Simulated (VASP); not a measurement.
# Sn (I4_1/amd) in VASP: single point with PBEsol

Aim: the single point of Sn with PBEsol.

Program: VASP 6.6.1. These are calculated values, not measurements. Logs are shortened: lines on timing, memory, paths and dates and some standing lists are left out, and cuts for length are marked.

## 1. The cell of the first run

Symmetry: I4_1/amd, No. 141, tetragonal system. Conventional cell: a = 6.233 Å, b = 6.233 Å, c = 3.199 Å, α = 90.00°, β = 90.00°, γ = 90.00°. Sn (site symmetry -4m2) has 10 Sn at 3.20 to 3.93 Å within 4.2 Å.

## 2. Single point, PBEsol (strain +0.0600 x Voigt [1, 1, 0, 0, 0, 0])

Contents of INCAR:

```
PREC = Accurate
ENCUT = 520
EDIFF = 1E-7
ISMEAR = 0
SIGMA = 0.15
LREAL = False
LASPH = True
NELM = 60
ALGO = Fast
ISIF = 2
LWAVE = False
LCHARG = True
GGA = PS
LELF = True
LVHAR = True
NBANDS = 21
```

Contents of KPOINTS:

```
Automatic mesh
0
Gamma
  16 16 16
```

Contents of POSCAR:

```
Sn
1.0
   -3.1165488826      3.1165488826      1.5993019889
    3.1165488826     -3.1165488826      1.5993019889
    3.1165488826      3.1165488826     -1.5993019889
Sn
2
Direct
    0.7500000000      0.2500000000      0.5000000000
    0.0000000000      0.0000000000      0.0000000000
```

Potentials or basis: VASP PAW PBE potentials, release 64 (Sn_d).

Launch:

```bash
cat potpaw_PBE.64/Sn_d/POTCAR > POTCAR
mpirun -np 1 vasp_std > vasp.out
```

OUTCAR:

```text
PREC = Accurate
   ENCUT = 520
   EDIFF = 1E-7
   ISMEAR = 0
   LREAL = False
   LASPH = True
   NELM = 60
   ISIF = 2
   GGA = PS

 ion  position               nearest neighbor table
   1  0.750  0.250  0.500-   2 3.22   2 3.22   2 3.22   2 3.22
   2  0.000  0.000  0.000-   1 3.22   1 3.22   1 3.22   1 3.22

  LATTYP: Found a body centered tetragonal cell.
 ALAT       =     6.2330977652
 C/A-ratio  =     0.5131644165

  Lattice vectors:

 A1 = (  -3.1165488826,   3.1165488826,   1.5993019889)
 A2 = (   3.1165488826,  -3.1165488826,   1.5993019889)
 A3 = (   3.1165488826,   3.1165488826,  -1.5993019889)

Analysis of symmetry for initial positions (statically):
=====================================================================
 Subroutine PRICEL returns:
 Original cell was already a primitive cell.

 Routine SETGRP: Setting up the symmetry group for a
 body centered tetragonal supercell.

 Subroutine GETGRP returns: Found 16 space group operations
 (whereof  8 operations were pure point group operations)
 out of a pool of 16 trial point group operations.

The static configuration has the point symmetry D_2d.
 The point group associated with its full space group is D_4h.

Analysis of symmetry for dynamics (positions and initial velocities):
=====================================================================
 Subroutine PRICEL returns:
 Original cell was already a primitive cell.

 Routine SETGRP: Setting up the symmetry group for a
 body centered tetragonal supercell.

 Subroutine GETGRP returns: Found 16 space group operations
 (whereof  8 operations were pure point group operations)
 out of a pool of 16 trial point group operations.

The dynamic configuration has the point symmetry D_2d.
 The point group associated with its full space group is D_4h.

 Subroutine INISYM returns: Found 16 space group operations
 (whereof  8 operations are pure point group operations),
 and found     1 'primitive' translations

----------------------------------------------------------------------------------------

                                     Primitive cell

  volume of cell :      62.1353

  direct lattice vectors                    reciprocal lattice vectors
    -3.116548883  3.116548883  1.599301989     0.000000000  0.160433871  0.312636390
     3.116548883 -3.116548883  1.599301989     0.160433871  0.000000000  0.312636390
     3.116548883  3.116548883 -1.599301989     0.160433871  0.160433871  0.000000000

  length of vectors
     4.688658734  4.688658734  4.688658734     0.351397978  0.351397978  0.226887756

  position of ions in fractional coordinates (direct lattice)
     0.750000000  0.250000000  0.500000000
     0.000000000  0.000000000  0.000000000

  ion indices of the primitive-cell ions
   primitive index   ion index
                 1           1
                 2           2

----------------------------------------------------------------------------------------

 KPOINTS: Automatic mesh

Automatic generation of k-mesh.
 Grid dimensions read from file:
 generate k-points for:   16   16   16

 Generating k-lattice:

  Cartesian coordinates                     Fractional coordinates (reciprocal lattice)
     0.000000000  0.010027117  0.019539774     0.062500000  0.000000000 -0.000000000
     0.010027117  0.000000000  0.019539774     0.000000000  0.062500000 -0.000000000
     0.010027117  0.010027117  0.000000000     0.000000000  0.000000000  0.062500000

  Length of vectors
     0.021962374  0.021962374  0.014180485

  Shift w.r.t. Gamma in fractional coordinates (k-lattice)
     0.000000000  0.000000000  0.000000000

 Subroutine IBZKPT returns following result:
 ===========================================

 Found    349 irreducible k-points:

 Following reciprocal coordinates:
            Coordinates               Weight
  0.000000  0.000000  0.000000      1.000000
  0.062500  0.000000 -0.000000      8.000000
  0.125000  0.000000 -0.000000      8.000000
  0.187500  0.000000  0.000000      8.000000
  0.250000  0.000000 -0.000000      8.000000
  0.312500  0.000000 -0.000000      8.000000
[... 16 lines left out ...]
 -0.125000  0.062500  0.000000     16.000000
 -0.062500  0.062500  0.000000      4.000000
 [... further k-points ...]
   k-points           NKPTS =    349   k-points in BZ     NKDIM =    349   number of bands    NBANDS=     21
   number of dos      NEDOS =    301   number of ions     NIONS =      2
   total plane-waves  NPLWV =  46656
   dimension x,y,z NGX =    36 NGY =   36 NGZ =   36
   dimension x,y,z NGXF=    72 NGYF=   72 NGZF=   72
   ions per type =               2
   NGX,Y,Z   is equivalent  to a cutoff of  12.76, 12.76, 12.76 a.u.
   NGXF,Y,Z  is equivalent  to a cutoff of  25.53, 25.53, 25.53 a.u.
 SYSTEM =  unknown system
   PREC   = accura    normal or accurate (medium, high low for compatibility)
   ISTART =      0    job   : 0-new  1-cont  2-samecut
   ICHARG =      2    charge: 1-file 2-atom 10-const
   ISPIN  =      1    spin polarized calculation?
   LNONCOLLINEAR =      F non collinear calculations
   LSORBIT =      F    spin-orbit coupling
   LASPH  =      T    aspherical Exc in radial PAW
   ENCUT  =  520.0 eV  38.22 Ry    6.18 a.u.   8.72  8.72  8.72*2*pi/ulx,y,z
   NELM   =     60;   NELMIN=  2; NELMDL= -5     # of ELM steps
   EDIFF  = 0.1E-06   stopping-criterion for ELM
   LREAL  =      F    real-space projection
   EDIFFG = 0.1E-05   stopping-criterion for IOM
   NSW    =      0    number of steps for IOM
   IBRION =     -1    ionic relax: 0-MD 1-quasi-New 2-CG
   NFREE  =      0    steps in history (QN), initial steepest desc. (CG)
   ISIF   =      2    stress and relaxation
   ISYM   =      2    0-nonsym 1-usesym 2-fastsym
   POTIM  = 0.5000    time-step for ionic-motion
   TEBEG  =    0.0;   TEEND  =   0.0 temperature during run
   PSTRESS=    0.0 pullay stress
   NELECT =      28.0000    total number of electrons
   NUPDOWN=      -1.0000    fix difference up-down
   EMIN   =  10.00;   EMAX   =-10.00  energy-range for DOS
   EFERMI =   0.00;   METHOD = LEGACY
   ISMEAR =     0;   SIGMA  =   0.15  broadening in eV -4-tet -1-fermi 0-gaus
   EFERMI_NEDOS =   21; number of points for ismear=-14 and -15
   IALGO  =     68    algorithm
   IMIX   =      4    mixing-type and parameters
     AMIX     =   0.40;   BMIX     =  1.00
     AMIX_MAG =   1.60;   BMIX_MAG =  1.00
  volume/ion in A,a.u.               =      31.07       209.65
  Fermi-wavevector in a.u.,A,eV,Ry     =   1.255109  2.371812 21.433233  1.575298
  Thomas-Fermi vector in A             =   2.388881
   LORBIT       =      0    0 simple, 1 ext, 2 COOP (PROOUT), +10 PAW based schemes
   GGA     = PS    functional components
   LHFCALC =     F    Hartree Fock is set to
   AEXX    =    0.0000 exact exchange contribution
   IVDW    =     0    specifies the selected vdW correction
   LEPSILON=     F    determine dielectric tensor
   LRPA    =     F    only Hartree local field effects (RPA)
 non-spin polarized calculation
 RMM-DIIS sequential band-by-band and
 Gauss-broadening in eV      SIGMA  =   0.15
  energy-cutoff  :      520.00
  volume of cell :       62.14
 maximum number of plane-waves:      1694
   NGX = 17   NGY = 17   NGZ = 17

 number of electron      27.9999990 magnetization

 Free energy of the ion-electron system (eV)
  ---------------------------------------------------
  ext. energy  EPLUGINS =         0.00000000
  ---------------------------------------------------
  free energy    TOTEN  =        -8.34113484 eV

  energy without entropy =       -8.32864026  energy(sigma->0) =       -8.33488755

 E-fermi :   6.2184     XC(G=0):  -9.8284

 val. band max:        6.2179920237   @ k =  -0.2500   0.3750   0.1250
 cond. band min:       6.2310980986   @ k =  -0.1875   0.5000   0.1250
 fundamental gap:      0.0131060748
 Fermi energy:         6.2183561926

 k-point     1 :       0.0000    0.0000    0.0000
  band No.  band energies     occupation
      1     -15.1331      2.00000
      2     -15.1291      2.00000
      3     -15.0916      2.00000
      4     -15.0510      2.00000
      5     -14.9403      2.00000
      6     -14.9403      2.00000
[... 13 lines left out ...]
     20      14.9761      0.00000
     21      15.4213      0.00000

 k-point     2 :       0.0625    0.0000   -0.0000
  band No.  band energies     occupation
      1     -15.1319      2.00000
      2     -15.1208      2.00000
      3     -15.0819      2.00000
      4     -15.0493      2.00000
      5     -14.9456      2.00000
      6     -14.9454      2.00000
[... 13 lines left out ...]
     20      15.0485      0.00000
     21      15.6050      0.00000

 k-point     3 :       0.1250    0.0000   -0.0000
  band No.  band energies     occupation
      1     -15.1269      2.00000
      2     -15.0975      2.00000
      3     -15.0562      2.00000
      4     -15.0442      2.00000
      5     -14.9576      2.00000
      6     -14.9553      2.00000
[... 13 lines left out ...]
     20      14.9915      0.00000
     21      15.1459      0.00000

 k-point     4 :       0.1875    0.0000    0.0000
  band No.  band energies     occupation
      1     -15.1183      2.00000
      2     -15.0640      2.00000
      3     -15.0366      2.00000
      4     -15.0222      2.00000
      5     -14.9735      2.00000
      6     -14.9640      2.00000
[... 13 lines left out ...]
     20      14.1192      0.00000
     21      14.2462      0.00000

 k-point     5 :       0.2500    0.0000   -0.0000
  band No.  band energies     occupation
      1     -15.1078      2.00000
      2     -15.0311      2.00000
      3     -15.0281      2.00000
      4     -15.0008      2.00000
      5     -14.9903      2.00000
      6     -14.9645      2.00000
[... 13 lines left out ...]
     20      13.3544      0.00000
     21      13.9992      0.00000
[... 382 lines left out ...]
     20      14.2305      0.00000
     21      14.4918      0.00000

 k-point    22 :      -0.1875    0.0625    0.0000
  band No.  band energies     occupation
      1     -15.1211      2.00000
      2     -15.0976      2.00000
      3     -15.0593      2.00000
      4     -15.0399      2.00000
      5     -14.9573      2.00000
      6     -14.9525      2.00000
[... 13 lines left out ...]
     20      15.0714      0.00000
     21      15.3617      0.00000

 k-point    23 :      -0.1250    0.0625    0.0000
  band No.  band energies     occupation
      1     -15.1277      2.00000
      2     -15.1207      2.00000
      3     -15.0836      2.00000
      4     -15.0462      2.00000
      5     -14.9464      2.00000
      6     -14.9440      2.00000
[... 13 lines left out ...]
     20      15.3477      0.00000
     21      16.0020      0.00000

 k-point    24 :      -0.0625    0.0625    0.0000
  band No.  band energies     occupation
      1     -15.1309      2.00000
      2     -15.1291      2.00000
      3     -15.0924      2.00000
      4     -15.0495      2.00000
      5     -14.9412      2.00000
      6     -14.9398      2.00000
[... 13 lines left out ...]
     20      15.1995      0.00000
     21      15.6367      0.00000

 [... further k-points ...]
[... 5 lines left out ...]
  --------------------------------------------------------------------------------------
  -------------------------------------------------------------------------------------
  Total       -2.4793870     -2.4793870     -1.6037603      0.0000000      0.0000000      0.0000000
  in kB      -63.9317423    -63.9317423    -41.3534436      0.0000000      0.0000000      0.0000000
  external PRESSURE =     -56.4056428 kB  Pullay stress =       0.0000000 kB

 VOLUME and BASIS-vectors are now :
 -----------------------------------------------------------------------------
  energy-cutoff  :      520.00
  volume of cell :       62.14
      direct lattice vectors                 reciprocal lattice vectors
    -3.116548883  3.116548883  1.599301989     0.000000000  0.160433871  0.312636390
     3.116548883 -3.116548883  1.599301989     0.160433871  0.000000000  0.312636390
     3.116548883  3.116548883 -1.599301989     0.160433871  0.160433871  0.000000000

 POSITION                                       TOTAL-FORCE (eV/Angst)
 -----------------------------------------------------------------------------------
      0.00000      3.11655      0.79965        -0.000000      0.000000      0.000000
      0.00000      0.00000      0.00000         0.000000     -0.000000     -0.000000
 -----------------------------------------------------------------------------------
    total drift:                               -0.000000      0.000000     -0.000000

  FREE ENERGIE OF THE ION-ELECTRON SYSTEM (eV)
  ---------------------------------------------------
  free  energy   TOTEN  =        -8.3411348429 eV

  energy  without entropy=       -8.3286402563  energy(sigma->0) =       -8.33488755
```

It took 6.4 min on 1 thread of Intel Xeon Platinum 8488C (Sapphire Rapids), shared host; peak memory 0.48 GiB.

What came out:

| Quantity | Value |
| --- | --- |
| Free energy | -8.3411 eV |
| Pressure | -5.6 GPa |
| Band gap on the k mesh | zero (bands 14 and 15 overlap by 3.19 eV) |

Stress tensor (GPa, compression positive):
```
-6.39  0.00  0.00
 0.00 -6.39  0.00
 0.00  0.00 -4.14
```

Caveat: the cell differs from its parent crystal (strain +0.0600 x Voigt [1, 1, 0, 0, 0, 0]); the cell stands under tension; the PAW data sets were made with another functional, which shifts forces and pressure a little; spin-orbit coupling is left out, which moves the levels of the heavy elements.
